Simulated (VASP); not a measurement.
# ZrS2 (P-3m1) in VASP: further runs

Aim: see how the results for ZrS2 move with the level of theory and the settings. Levels: r2SCAN, HSE06. Tasks: single point.

All numbers are computed with VASP 6.6.1; they aren't measurements. Logs are shortened: lines on timing, memory, paths and dates and some standing lists are left out, and cuts for length are marked.

## Step 1: The cell of the first run

Symmetry: P-3m1, No. 164, trigonal system. Conventional cell: a = 3.527 Å, b = 3.527 Å, c = 5.623 Å, α = 90.00°, β = 90.00°, γ = 120.00°. Within 3.3 Å of Zr (site symmetry -3m) lie 6 S at 2.53 Å. S (site symmetry 3m) has 3 Zr at 2.53 Å and 12 S at 3.33 to 3.62 Å within 3.7 Å.

## Step 2: Single point, r2SCAN, non-collinear spin, zero start, spin-orbit coupling (strain -4.0%)

The input, POSCAR:

```
ZrS2
1.0
    3.5274231216      0.0000000000      0.0000000000
   -1.7637115608      3.0548380332      0.0000000000
    0.0000000000      0.0000000000      5.6225820232
Zr S
1 2
Direct
    0.0000000000      0.0000000000      0.0000000000
    0.3333333333      0.6666666667      0.2657459160
    0.6666666667      0.3333333333      0.7342540840
```

The input, INCAR.step1:

```
  PREC = Accurate
  ENCUT = 550
  ISMEAR = -1
  SIGMA = 0.02
  LREAL = False
  LASPH = True
  NELM = 200
  LNONCOLLINEAR = True
  MAGMOM = 0 0 0 0 0 0 0 0 0
  LSORBIT = True
  GGA_COMPAT = False
  LMAXMIX = 4
  NBANDS = 37
  GGA = PE
  ALGO = Normal
  EDIFF = 1E-5
  LWAVE = True
  LCHARG = False
```

The input, INCAR.step2:

```
  PREC = Accurate
  ENCUT = 550
  EDIFF = 1E-6
  ISMEAR = -1
  SIGMA = 0.02
  LREAL = False
  LASPH = True
  NELM = 200
  ALGO = Normal
  ISIF = 2
  LWAVE = False
  LCHARG = True
  LNONCOLLINEAR = True
  MAGMOM = 0 0 0 0 0 0 0 0 0
  LORBIT = 11
  LSORBIT = True
  GGA_COMPAT = False
  LORBMOM = True
  LMAXMIX = 4
  METAGGA = R2SCAN
  LMIXTAU = True
  LVHAR = True
  NBANDS = 37
  ISTART = 1
```

The input, KPOINTS:

```
regular mesh
0
Gamma
  12 12 4
```

Potentials or basis: VASP PAW PBE potentials, release 64 (Zr_sv, S).

Started as:

```console
$ cat potpaw_PBE.64/Zr_sv/POTCAR potpaw_PBE.64/S/POTCAR > POTCAR
$ cp INCAR.step1 INCAR
$ mpirun -np 1 vasp_ncl > vasp.out
$ cp INCAR.step2 INCAR
$ mpirun -np 1 vasp_ncl > vasp.out
```

OUTCAR:

```text
PREC = Accurate
   ENCUT = 550
   EDIFF = 1E-6
   ISMEAR = -1
   LREAL = False
   LASPH = True
   NELM = 200
   ISIF = 2
   LNONCOLLINEAR = True
   LORBIT = 11
   LSORBIT = True
   METAGGA = R2SCAN
   ISTART = 1

 ion  position               nearest neighbor table
   1  0.000  0.000  0.000-   2 2.53   3 2.53   2 2.53   3 2.53   3 2.53   2 2.53
   2  0.333  0.667  0.266-   1 2.53   1 2.53   1 2.53
   3  0.667  0.333  0.734-   1 2.53   1 2.53   1 2.53

  LATTYP: Found a hexagonal cell.
 ALAT       =     3.5274231216
 C/A-ratio  =     1.5939630233

  Lattice vectors:

 A1 = (   3.5274231216,   0.0000000000,   0.0000000000)
 A2 = (  -1.7637115608,   3.0548380332,   0.0000000000)
 A3 = (   0.0000000000,   0.0000000000,   5.6225820232)

Analysis of symmetry for initial positions (statically):
=====================================================================
 Subroutine PRICEL returns:
 Original cell was already a primitive cell.

 Routine SETGRP: Setting up the symmetry group for a
 hexagonal supercell.

 Subroutine GETGRP returns: Found 12 space group operations
 (whereof 12 operations were pure point group operations)
 out of a pool of 24 trial point group operations.

The static configuration has the point symmetry D_3d.

Analysis of symmetry for dynamics (positions and initial velocities):
=====================================================================
 Subroutine PRICEL returns:
 Original cell was already a primitive cell.

 Routine SETGRP: Setting up the symmetry group for a
 hexagonal supercell.

 Subroutine GETGRP returns: Found 12 space group operations
 (whereof 12 operations were pure point group operations)
 out of a pool of 24 trial point group operations.

The dynamic configuration has the point symmetry D_3d.

Analysis of structural, dynamic, and magnetic symmetry:
=====================================================================
 Subroutine PRICEL returns:
 Original cell was already a primitive cell.

 Routine SETGRP: Setting up the symmetry group for a
 hexagonal supercell.

 Subroutine GETGRP returns: Found 12 space group operations
 (whereof 12 operations were pure point group operations)
 out of a pool of 24 trial point group operations.

The overall configuration has the point symmetry D_3d.

 Subroutine INISYM returns: Found 12 space group operations
 (whereof 12 operations are pure point group operations),
 and found     1 'primitive' translations

----------------------------------------------------------------------------------------

                                     Primitive cell

  volume of cell :      60.5873

  direct lattice vectors                    reciprocal lattice vectors
     3.527423122  0.000000000  0.000000000     0.283493067  0.163674799  0.000000000
    -1.763711561  3.054838033  0.000000000     0.000000000  0.327349597  0.000000000
     0.000000000  0.000000000  5.622582023     0.000000000  0.000000000  0.177854231

  length of vectors
     3.527423122  3.527423122  5.622582023     0.327349597  0.327349597  0.177854231

  position of ions in fractional coordinates (direct lattice)
     0.000000000  0.000000000  0.000000000
     0.333333333  0.666666667  0.265745916
     0.666666667  0.333333333  0.734254084

  ion indices of the primitive-cell ions
   primitive index   ion index
                 1           1
                 2           2
                 3           3

----------------------------------------------------------------------------------------

 KPOINTS: regular mesh

Automatic generation of k-mesh.
 Grid dimensions read from file:
 generate k-points for:   12   12    4

 Generating k-lattice:

  Cartesian coordinates                     Fractional coordinates (reciprocal lattice)
     0.023624422  0.013639567  0.000000000     0.083333333 -0.000000000  0.000000000
     0.000000000  0.027279133  0.000000000     0.000000000  0.083333333  0.000000000
     0.000000000  0.000000000  0.044463558     0.000000000  0.000000000  0.250000000

  Length of vectors
[... 96 lines left out ...]
 number of electron      23.9999998 magnetization       0.0000000      0.0000000     -0.0000000

 Free energy of the ion-electron system (eV)
  ---------------------------------------------------
  ext. energy  EPLUGINS =         0.00000000
  ---------------------------------------------------
  free energy    TOTEN  =       -44.00022080 eV

  energy without entropy =      -44.00022080  energy(sigma->0) =      -44.00022080

 E-fermi :   6.3390     XC(G=0): -10.7959

 val. band max:        6.0480136971   @ k =   0.0000   0.0000   0.0000
 cond. band min:       6.6452568909   @ k =   0.5000   0.0000   0.5000
 fundamental gap:      0.5972431938
 Fermi energy:         6.3390259620

 k-point     1 :       0.0000    0.0000    0.0000
  band No.  band energies     occupation
      1     -44.6202      1.00000
      2     -44.6202      1.00000
      3     -23.0589      1.00000
      4     -23.0589      1.00000
      5     -21.4066      1.00000
      6     -21.4066      1.00000
[... 925 lines left out ...]
     35      13.6221      0.00000
     36      13.6221      0.00000

 [... further k-points ...]

 [bands above 36 left out]

------------------------ aborting loop because EDIFF is reached ----------------------------------------

  FORCE on cell =-STRESS in cart. coord.  units (eV):
  Direction    XX          YY          ZZ          XY          YZ          ZX
  --------------------------------------------------------------------------------------
  -------------------------------------------------------------------------------------
  Total        3.7978044      3.7978044      1.8790874      0.0000000      0.0000000     -0.0000000
  in kB      100.4295759    100.4295759     49.6908028      0.0000000      0.0000000     -0.0000000
  external PRESSURE =      83.5166515 kB  Pullay stress =       0.0000000 kB

 VOLUME and BASIS-vectors are now :
 -----------------------------------------------------------------------------
  energy-cutoff  :      550.00
  volume of cell :       60.59
      direct lattice vectors                 reciprocal lattice vectors
     3.527423122  0.000000000  0.000000000     0.283493067  0.163674799  0.000000000
    -1.763711561  3.054838033  0.000000000     0.000000000  0.327349597  0.000000000
     0.000000000  0.000000000  5.622582023     0.000000000  0.000000000  0.177854231

 POSITION                                       TOTAL-FORCE (eV/Angst)
 -----------------------------------------------------------------------------------
      0.00000      0.00000      0.00000         0.000000      0.000000      0.000000
     -0.00000      2.03656      1.49418        -0.000000      0.000000     -0.044246
      1.76371      1.01828      4.12840         0.000000      0.000000      0.044246
 -----------------------------------------------------------------------------------
    total drift:                               -0.000000      0.000000      0.000000

  FREE ENERGIE OF THE ION-ELECTRON SYSTEM (eV)
  ---------------------------------------------------
  free  energy   TOTEN  =       -44.0002207999 eV

  energy  without entropy=      -44.0002207983  energy(sigma->0) =      -44.00022080

 orbital moment (x)

 # of ion     p       d       tot
 ----------------------------------------
  1         0.000   0.000   0.000
  2        -0.000   0.000  -0.000
  3        -0.000   0.000  -0.000
 ----------------------------------------
           -0.000   0.000  -0.000

 orbital moment (y)

 # of ion     p       d       tot
 ----------------------------------------
  1        -0.000   0.000  -0.000
  2         0.000   0.000   0.000
  3         0.000   0.000   0.000
 ----------------------------------------
            0.000   0.000   0.000

 orbital moment (z)

 # of ion     p       d       tot
 ----------------------------------------
  1         0.000   0.000   0.000
  2         0.000   0.000   0.000
  3         0.000   0.000   0.000
 ----------------------------------------
            0.000   0.000   0.000

 Spin-Orbit-Coupling matrix elements

 Ion:    1  E_soc:     -0.1312413
 l=   1
     0.0000000    -0.0213147    -0.0213581
    -0.0213147     0.0000000    -0.0213147
    -0.0213581    -0.0213147     0.0000000
 l=   2
     0.0000000    -0.0001248     0.0000000    -0.0001248    -0.0003999
    -0.0001248     0.0000000    -0.0002904    -0.0001532    -0.0001248
     0.0000000    -0.0002904     0.0000000    -0.0002904     0.0000000
    -0.0001248    -0.0001532    -0.0002904     0.0000000    -0.0001248
    -0.0003999    -0.0001248     0.0000000    -0.0001248     0.0000000
 l=   3
     0.0000000     0.0000000     0.0000000     0.0000000     0.0000000     0.0000000     0.0000000
     0.0000000     0.0000000     0.0000000     0.0000000     0.0000000     0.0000000     0.0000000
     0.0000000     0.0000000     0.0000000     0.0000000     0.0000000     0.0000000     0.0000000
     0.0000000     0.0000000     0.0000000     0.0000000     0.0000000     0.0000000     0.0000000
[... 29 lines left out ...]
 l=   2
     0.0000000     0.0000000     0.0000000     0.0000000     0.0000000
     0.0000000     0.0000000     0.0000000     0.0000000     0.0000000
     0.0000000     0.0000000     0.0000000     0.0000000     0.0000000
     0.0000000     0.0000000     0.0000000     0.0000000     0.0000000
     0.0000000     0.0000000     0.0000000     0.0000000     0.0000000
 l=   3
     0.0000000     0.0000000     0.0000000     0.0000000     0.0000000     0.0000000     0.0000000
     0.0000000     0.0000000     0.0000000     0.0000000     0.0000000     0.0000000     0.0000000
     0.0000000     0.0000000     0.0000000     0.0000000     0.0000000     0.0000000     0.0000000
     0.0000000     0.0000000     0.0000000     0.0000000     0.0000000     0.0000000     0.0000000
     0.0000000     0.0000000     0.0000000     0.0000000     0.0000000     0.0000000     0.0000000
     0.0000000     0.0000000     0.0000000     0.0000000     0.0000000     0.0000000     0.0000000
     0.0000000     0.0000000     0.0000000     0.0000000     0.0000000     0.0000000     0.0000000

 total charge

# of ion       s       p       d       tot
------------------------------------------
    1        2.175   6.040   1.467   9.681
    2        1.341   2.456   0.000   3.797
    3        1.341   2.456   0.000   3.797
--------------------------------------------------
tot          4.857  10.952   1.467  17.275

 magnetization (x)

# of ion       s       p       d       tot
------------------------------------------
    1        0.000   0.000   0.000   0.000
    2        0.000   0.000   0.000   0.000
    3        0.000   0.000   0.000   0.000
--------------------------------------------------
tot          0.000   0.000   0.000   0.000

 magnetization (y)

# of ion       s       p       d       tot
------------------------------------------
    1       -0.000   0.000  -0.000  -0.000
    2        0.000   0.000   0.000   0.000
    3       -0.000   0.000   0.000  -0.000
--------------------------------------------------
tot         -0.000   0.000  -0.000  -0.000

 magnetization (z)

# of ion       s       p       d       tot
------------------------------------------
    1       -0.000  -0.000  -0.000  -0.000
    2        0.000   0.000   0.000   0.000
    3        0.000   0.000   0.000   0.000
--------------------------------------------------
tot         -0.000  -0.000  -0.000  -0.000
```

Wall time 16 min (1 thread of Intel Xeon 6975P-C (Granite Rapids), shared host); peak memory 0.55 GiB.

Results:

```yaml
Free_energy: -44.0002 eV
Pressure: 8.4 GPa
Largest_force: 0.044 eV/Å
Net_moment: 0.00 μB per cell
Valence_electrons_inside_the_program's_atomic_spheres: Zr 9.68; S 3.80
```

Forces in eV/Å, atoms in the order of the input:
```
Zr   0.000  0.000  0.000
S    0.000  0.000 -0.044
S    0.000  0.000  0.044
```

Moments on the atoms (μB; x, y, z):
```
Zr  0.00 0.00 0.00
S   0.00 0.00 0.00
S   0.00 0.00 0.00
```

Caveat: the cell differs from its parent crystal (strain -4.0%); the stress differs along the axes, from 5 to 10 GPa; the PAW data sets were made with another functional, which shifts forces and pressure a little.

## Step 3: Single point, HSE06 (strain -4.0%)

POSCAR is that of step 2.

The input, INCAR.step1:

```
SYSTEM = ZrS2
PREC = Accurate
ENCUT = 400
EDIFF = 1E-5
ISMEAR = 0
SIGMA = 0.01
LREAL = .False.
LASPH = .True.
NELM = 120
ALGO = Normal
ISIF = 2
LWAVE = .True.
LCHARG = .False.
GGA = PE
NBANDS = 19
GGA_COMPAT = .False.
```

The input, INCAR.step2:

```
SYSTEM = ZrS2
PREC = Accurate
ENCUT = 400
EDIFF = 1E-6
ISMEAR = 0
SIGMA = 0.01
LREAL = .False.
LASPH = .True.
NELM = 120
ALGO = Normal
ISIF = 2
LWAVE = .False.
LCHARG = .False.
GGA = PE
LHFCALC = .True.
HFSCREEN = 0.2079
PRECFOCK = Normal
ISTART = 1
NBANDS = 19
GGA_COMPAT = .False.
```

The input, KPOINTS:

```
regular mesh
0
Gamma
  6 6 4
  0 0 0
```

Potentials or basis: VASP PAW PBE potentials, release 64 (Zr_sv, S).

Started as:

```console
$ cat potpaw_PBE.64/Zr_sv/POTCAR potpaw_PBE.64/S/POTCAR > POTCAR
$ cp INCAR.step1 INCAR
$ mpirun -np 1 vasp_std > vasp.out
$ cp INCAR.step2 INCAR
$ mpirun -np 1 vasp_std > vasp.out
```

Run time: 20 min. Hardware: 1 thread of AMD EPYC 9R45 (Zen 5), shared host; peak memory 0.25 GiB.

The run converged. Its results:

```yaml
Free_energy: -25.2147 eV
Pressure: 7.1 GPa
Largest_force: 0.182 eV/Å
Band_gap_on_the_k_mesh: 1.02 eV (least direct gap 2.06 eV)
```

Forces in eV/Å, atoms in the order of the input:
```
Zr   0.000  0.000  0.000
S    0.000  0.000 -0.182
S    0.000  0.000  0.182
```

Stress tensor (GPa, compression positive):
```
8.70 0.00 0.00
0.00 8.70 0.00
0.00 0.00 3.94
```

Levels at points of the mesh, in eV from the valence-band top:
```tsv
k point	band 10	band 11	band 12	band 13	band 14	band 15
(0.00, 0.00, 0.00)	-0.20	-0.20	0.00	2.27	2.27	2.73
(0.50, 0.00, 0.00)	-3.05	-2.73	-1.73	1.30	4.55	5.07
(0.00, 0.00, 0.50)	-2.83	-0.51	-0.51	2.19	2.19	3.39
(0.50, 0.00, 0.50)	-3.17	-1.15	-1.04	1.02	4.51	5.04
```

Caveat: the cell differs from its parent crystal (strain -4.0%); the cell stands under pressure; the PAW data sets were made with another functional, which shifts forces and pressure a little. A k mesh can miss the band edges.

## Step 4: Single point, r2SCAN, non-collinear spin, zero start, spin-orbit coupling (strain +3.0%)

The input, POSCAR:

```
ZrS2
1.0
    3.7846310575      0.0000000000      0.0000000000
   -1.8923155287      3.2775866398      0.0000000000
    0.0000000000      0.0000000000      6.0325619624
Zr S
1 2
Direct
    0.0000000000      0.0000000000      0.0000000000
    0.3333333333      0.6666666667      0.2313260072
    0.6666666667      0.3333333333      0.7686739928
```

The input, INCAR.step1:

```
SYSTEM = ZrS2
PREC = Accurate
ENCUT = 550
ISMEAR = -1
SIGMA = 0.02
LREAL = .False.
LASPH = .True.
NELM = 200
MAGMOM = 0 0 0 0 0 0 0 0 0
LSORBIT = .True.
GGA_COMPAT = .False.
LMAXMIX = 4
NBANDS = 37
GGA = PE
ALGO = Normal
EDIFF = 1E-5
LWAVE = .True.
LCHARG = .False.
```

The input, INCAR.step2:

```
SYSTEM = ZrS2
PREC = Accurate
ENCUT = 550
EDIFF = 1E-6
ISMEAR = -1
SIGMA = 0.02
LREAL = .False.
LASPH = .True.
NELM = 200
ALGO = Normal
ISIF = 2
LWAVE = .False.
LCHARG = .False.
MAGMOM = 0 0 0 0 0 0 0 0 0
LORBIT = 11
LSORBIT = .True.
GGA_COMPAT = .False.
LORBMOM = .True.
LMAXMIX = 4
METAGGA = R2SCAN
LMIXTAU = .True.
NBANDS = 37
ISTART = 1
```

The input, KPOINTS:

```
Automatic mesh
0
Gamma
  12 12 4
  0 0 0
```

Started as:

```console
$ cat potpaw_PBE.64/Zr_sv/POTCAR potpaw_PBE.64/S/POTCAR > POTCAR
$ cp INCAR.step1 INCAR
$ mpirun -np 1 vasp_ncl > vasp.out
$ cp INCAR.step2 INCAR
$ mpirun -np 1 vasp_ncl > vasp.out
```

Wall time 29 min (1 thread of Oxide Virtual Turin-like, shared host); peak memory 0.6 GiB.

The run converged. Its results:

```yaml
Free_energy: -44.1852 eV
Pressure: -2.6 GPa
Largest_force: 0.029 eV/Å
Net_moment: 0.00 μB per cell
Valence_electrons_inside_the_program's_atomic_spheres: Zr 9.51; S 3.77
```

Forces on the atoms (eV/Å):
```
Zr   0.000  0.000  0.000
S    0.000  0.000 -0.029
S    0.000  0.000  0.029
```

Stress tensor (GPa, compression positive):
```
-3.84  0.00  0.00
 0.00 -3.84  0.00
 0.00  0.00 -0.20
```

Moments on the atoms (μB; x, y, z):
```
Zr  0.00 0.00 0.00
S   0.00 0.00 0.00
S   0.00 0.00 0.00
```

Caveat: the cell differs from its parent crystal (strain +3.0%); the PAW data sets were made with another functional, which shifts forces and pressure a little.

## Step 5: Summary

| level | spin | cell | k mesh | cutoff (eV) | smearing | grid for exact exchange (PRECFOCK) | share of exact exchange | screening parameter | pressure (GPa) | moment (μB) | largest force (eV/Å) |
| --- | --- | --- | --- | --- | --- | --- | --- | --- | --- | --- | --- |
| r2SCAN | non-collinear, zero start, SOC | a = 3.527, b = 3.527, c = 5.623 Å, angles 90.0, 90.0, 120.0°, 3 atoms, strain -4.0% | 12 × 12 × 4 | 550 | fermi-dirac 0.02 eV | - | - | - | 8.4 | 0.00 | 0.04 |
| HSE06 | off | a = 3.527, b = 3.527, c = 5.623 Å, angles 90.0, 90.0, 120.0°, 3 atoms, strain -4.0% | 6 × 6 × 4 | 400 | gaussian 0.01 eV | Normal | 0.25 | 0.2079 1/Å | 7.1 | - | 0.18 |
| r2SCAN | non-collinear, zero start, SOC | a = 3.785, b = 3.785, c = 6.033 Å, angles 90.0, 90.0, 120.0°, 3 atoms, strain +3.0% | 12 × 12 × 4 | 550 | fermi-dirac 0.02 eV | - | - | - | -2.6 | 0.00 | 0.03 |

Alike in all rows: task single point; potentials or basis VASP PAW PBE potentials, release 64 (Zr_sv, S).

Caveats: the PAW data sets were made with another functional, which shifts forces and pressure a little; the stress differs along the axes, from 5 to 10 GPa (at least some runs); the cell stands under pressure (at least some runs).

Total energies depend on the potentials used, so only differences within one code and one set of settings carry meaning.
